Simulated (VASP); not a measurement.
# PtSe2 (P-3m1) in VASP: settings compared, part 2 of 2

VASP 6.6.1. The steps go on from the part before.

## 5. Single point, PBE-based screened hybrid with 40 % exact exchange

POSCAR

```
PtSe2
1.0
    3.7240000000      0.0000000000      0.0000000000
   -1.8620000000      3.2250786037      0.0000000000
    0.0000000000      0.0000000000      5.0620000000
Pt Se
1 2
Direct
    0.0000000000      0.0000000000      0.0000000000
    0.6666666667      0.3333333333      0.7500000000
    0.3333333333      0.6666666667      0.2500000000
```

INCAR.step1

```
  ALGO = Normal
  EDIFF = 1E-5
  ENCUT = 520
  GGA = PE
  ISIF = 2
  ISMEAR = -1
  LASPH = T
  LREAL = F
  LWAVE = T
  NBANDS = 18
  NELM = 60
  PREC = Accurate
  SIGMA = 0.05
```

INCAR.step2

```
  AEXX = 0.4
  ALGO = Normal
  EDIFF = 1E-6
  ENCUT = 520
  GGA = PE
  HFSCREEN = 0.2
  ISIF = 2
  ISMEAR = -1
  ISTART = 1
  LASPH = T
  LCHARG = T
  LELF = T
  LHFCALC = T
  LREAL = F
  LVHAR = T
  LWAVE = F
  NBANDS = 18
  NELM = 60
  PREC = Accurate
  PRECFOCK = Normal
  SIGMA = 0.05
```

KPOINTS

```
k-points
0
Gamma
  4 4 3
```

Potentials or basis: VASP PAW PBE potentials, release 64 (Pt, Se).

On the command line:

```
> cat potpaw_PBE.64/Pt/POTCAR potpaw_PBE.64/Se/POTCAR > POTCAR
> cp INCAR.step1 INCAR
> mpirun -np 1 vasp_std > vasp.out
> cp INCAR.step2 INCAR
> mpirun -np 1 vasp_std > vasp.out
```

OUTCAR:

```text
AEXX = 0.4
   EDIFF = 1E-6
   ENCUT = 520
   GGA = PE
   HFSCREEN = 0.2
   ISIF = 2
   ISMEAR = -1
   ISTART = 1
   LASPH = T
   LHFCALC = T
   LREAL = F
   NELM = 60
   PREC = Accurate
   PRECFOCK = Normal

 ion  position               nearest neighbor table
   1  0.000  0.000  0.000-   2 2.49   3 2.49   2 2.49   3 2.49   2 2.49   3 2.49
   2  0.667  0.333  0.750-   1 2.49   1 2.49   1 2.49
   3  0.333  0.667  0.250-   1 2.49   1 2.49   1 2.49

  LATTYP: Found a hexagonal cell.
 ALAT       =     3.7240000000
 C/A-ratio  =     1.3592910849

  Lattice vectors:

 A1 = (   3.7240000000,   0.0000000000,   0.0000000000)
 A2 = (  -1.8620000000,   3.2250786037,   0.0000000000)
 A3 = (   0.0000000000,   0.0000000000,   5.0620000000)

Analysis of symmetry for initial positions (statically):
=====================================================================
 Subroutine PRICEL returns:
 Original cell was already a primitive cell.

 Routine SETGRP: Setting up the symmetry group for a
 hexagonal supercell.

 Subroutine GETGRP returns: Found 12 space group operations
 (whereof 12 operations were pure point group operations)
 out of a pool of 24 trial point group operations.

The static configuration has the point symmetry D_3d.

Analysis of symmetry for dynamics (positions and initial velocities):
=====================================================================
 Subroutine PRICEL returns:
 Original cell was already a primitive cell.

 Routine SETGRP: Setting up the symmetry group for a
 hexagonal supercell.

 Subroutine GETGRP returns: Found 12 space group operations
 (whereof 12 operations were pure point group operations)
 out of a pool of 24 trial point group operations.
[... 108 lines left out ...]
  volume/ion in A,a.u.               =      20.27       136.76
  Fermi-wavevector in a.u.,A,eV,Ry     =   1.166608  2.204570 18.517184  1.360975
  Thomas-Fermi vector in A             =   2.303119
   LORBIT       =      0    0 simple, 1 ext, 2 COOP (PROOUT), +10 PAW based schemes
   GGA     = PE    functional components
   LHFCALC =     T    Hartree Fock is set to
   PRECFOCK=normal    Normal, Fast or Accurate (Low or Medium for compatibility)
   ENCUT4O =  -1.0   cutoff for four orbital integrals eV
   NKREDX  =     1    reduce k-point grid by
   NKREDY  =     1    reduce k-point grid by
   NKREDZ  =     1    reduce k-point grid by
   AEXX    =    0.4000 exact exchange contribution
   HFSCREEN=    0.2000 screening length (either q_TF or 0.3 A-1)
   HFSCREENC=   0.2000 screening length for correlation (either q_TF or 0.3 A-1)
   ENCUTFOCK=  -1.0 apply spherical cutoff to Coloumb kernel
   IVDW    =     0    specifies the selected vdW correction
   LEPSILON=     F    determine dielectric tensor
   LRPA    =     F    only Hartree local field effects (RPA)
 non-spin polarized calculation
  energy-cutoff  :      520.00
  volume of cell :       60.80
 maximum number of plane-waves:      1654
 NGX is ok and might be reduce to    28

 number of electron      21.9999999 magnetization

 Free energy of the ion-electron system (eV)
  ---------------------------------------------------
  ext. energy  EPLUGINS =         0.00000000
  ---------------------------------------------------
  free energy    TOTEN  =       -19.20888644 eV

  energy without entropy =      -19.20287123  energy(sigma->0) =      -19.20587884

 E-fermi :   6.5338     XC(G=0):  -7.6587

 val. band max:        5.3211812911   @ k =   0.0000   0.2500   0.3333
 cond. band min:       6.5863834603   @ k =   0.0000   0.0000   0.0000
 fundamental gap:      1.2652021692
 Fermi energy:         6.5337727264

 k-point     1 :       0.0000    0.0000    0.0000
  band No.  band energies     occupation
      1     -12.3026      2.00000
      2      -8.9424      2.00000
      3      -2.7881      2.00000
      4      -1.8372      2.00000
      5      -1.8372      2.00000
      6       0.4088      2.00000
[... 166 lines left out ...]
      5      -0.7134      2.00000
      6      -0.2409      2.00000
[... 10 lines left out ...]
     17      16.3204      0.00000
     18      16.4792      0.00000

------------------------ aborting loop because EDIFF is reached ----------------------------------------

  FORCE on cell =-STRESS in cart. coord.  units (eV):
  Direction    XX          YY          ZZ          XY          YZ          ZX
  --------------------------------------------------------------------------------------
  -------------------------------------------------------------------------------------
  Total       -0.3285645     -0.3285645      0.0756564      0.0000000      0.0000000      0.0000000
  in kB       -8.6588273     -8.6588273      1.9938117      0.0000000      0.0000000      0.0000000
  external PRESSURE =      -5.1079476 kB  Pullay stress =       0.0000000 kB

 VOLUME and BASIS-vectors are now :
 -----------------------------------------------------------------------------
  energy-cutoff  :      520.00
  volume of cell :       60.80
      direct lattice vectors                 reciprocal lattice vectors
     3.724000000  0.000000000  0.000000000     0.268528464  0.155034981  0.000000000
    -1.862000000  3.225078604  0.000000000     0.000000000  0.310069962  0.000000000
     0.000000000  0.000000000  5.062000000     0.000000000  0.000000000  0.197550375

 POSITION                                       TOTAL-FORCE (eV/Angst)
 -----------------------------------------------------------------------------------
      0.00000      0.00000      0.00000         0.000000      0.000000      0.000000
      1.86200      1.07503      3.79650         0.000000     -0.000000      0.219381
     -0.00000      2.15005      1.26550        -0.000000      0.000000     -0.219381
 -----------------------------------------------------------------------------------
    total drift:                               -0.000000     -0.000000      0.000016

  FREE ENERGIE OF THE ION-ELECTRON SYSTEM (eV)
  ---------------------------------------------------
  free  energy   TOTEN  =       -19.2088864390 eV

  energy  without entropy=      -19.2028712323  energy(sigma->0) =      -19.20587884
```

OUTCAR.step1:

```text
EDIFF = 1E-5
   ENCUT = 520
   GGA = PE
   ISIF = 2
[... 398 lines left out ...]
      0.00000      0.00000      0.00000         0.000000      0.000000      0.000000
      1.86200      1.07503      3.79650         0.000000     -0.000000     -0.505262
     -0.00000      2.15005      1.26550        -0.000000      0.000000      0.505262
 -----------------------------------------------------------------------------------
    total drift:                               -0.000000     -0.000000     -0.000000

  FREE ENERGIE OF THE ION-ELECTRON SYSTEM (eV)
  ---------------------------------------------------
  free  energy   TOTEN  =       -14.2457903367 eV

  energy  without entropy=      -14.2386499218  energy(sigma->0) =      -14.24222013
```

OSZICAR.step1:

```text
N       E                     dE             d eps       ncg     rms          rms(c)
DAV:   1     0.108853936132E+03    0.10885E+03   -0.10213E+04   324   0.108E+03
DAV:   2    -0.993422884520E+01   -0.11879E+03   -0.11546E+03   392   0.211E+02
DAV:   3    -0.149654778420E+02   -0.50312E+01   -0.49910E+01   400   0.432E+01
DAV:   4    -0.150071900859E+02   -0.41712E-01   -0.41683E-01   392   0.406E+00
DAV:   5    -0.150076171745E+02   -0.42709E-03   -0.42707E-03   384   0.426E-01    0.131E+01
DAV:   6    -0.144665161852E+02    0.54110E+00   -0.43715E+00   348   0.178E+01    0.808E+00
DAV:   7    -0.142647935628E+02    0.20172E+00   -0.86381E-01   342   0.851E+00    0.408E+00
DAV:   8    -0.142480868068E+02    0.16707E-01   -0.47673E-02   356   0.153E+00    0.802E-01
DAV:   9    -0.142456274804E+02    0.24593E-02   -0.78376E-03   366   0.799E-01    0.169E-01
DAV:  10    -0.142457816942E+02   -0.15421E-03   -0.10753E-03   384   0.203E-01    0.376E-02
DAV:  11    -0.142457903367E+02   -0.86425E-05   -0.42767E-05   410   0.484E-02
   1 F= -.14245790E+02 E0= -.14242220E+02  d E =-.714041E-02
```

It took 10 min on 1 thread of Intel Xeon 6975P-C (Granite Rapids), shared host; peak memory 0.28 GiB.

What came out:

- Free energy: -19.2089 eV
- Pressure: -0.5 GPa
- Largest force: 0.219 eV/Å
- Band gap on the k mesh: 0.05 eV (least direct gap 1.31 eV)

Forces on the atoms (eV/Å):
```
Pt   0.000  0.000  0.000
Se   0.000  0.000  0.219
Se   0.000  0.000 -0.219
```

Stress tensor (GPa, compression positive):
```
-0.87  0.00  0.00
 0.00 -0.87  0.00
 0.00  0.00  0.20
```

Caveat: the k points lie up to 0.49 Å⁻¹ apart; the PAW data sets were made with another functional, which shifts forces and pressure a little; spin-orbit coupling is left out, which moves the levels of the heavy elements. A k mesh can miss the band edges.

## 6. The runs side by side

```csv
level,share of exact exchange,gap on the mesh (eV),pressure (GPa),largest force (eV/Å)
PBE-based screened hybrid with 20 % exact exchange,0.2,none,3.2,0.14
PBE-based screened hybrid with 25 % exact exchange,0.25,none,2.2,0.06
PBE-based screened hybrid with 30 % exact exchange,0.3,none,1.3,0.03
PBE-based screened hybrid with 40 % exact exchange,0.4,0.05,-0.5,0.22
```

Alike in all rows: task single point; potentials or basis VASP PAW PBE potentials, release 64 (Pt, Se); no spin polarisation; cell as given; k mesh 4 × 4 × 3; cutoff (eV) 520; smearing fermi-dirac 0.05 eV.

Caveats: all runs use coarse meshes; the PAW data sets were made with another functional, which shifts forces and pressure a little; spin-orbit coupling is left out, which moves the levels of the heavy elements.

Total energies depend on the potentials used, so only differences within one code and one set of settings carry meaning.

The gap in the log of VASP goes by the Fermi energy; the results here count the filled bands.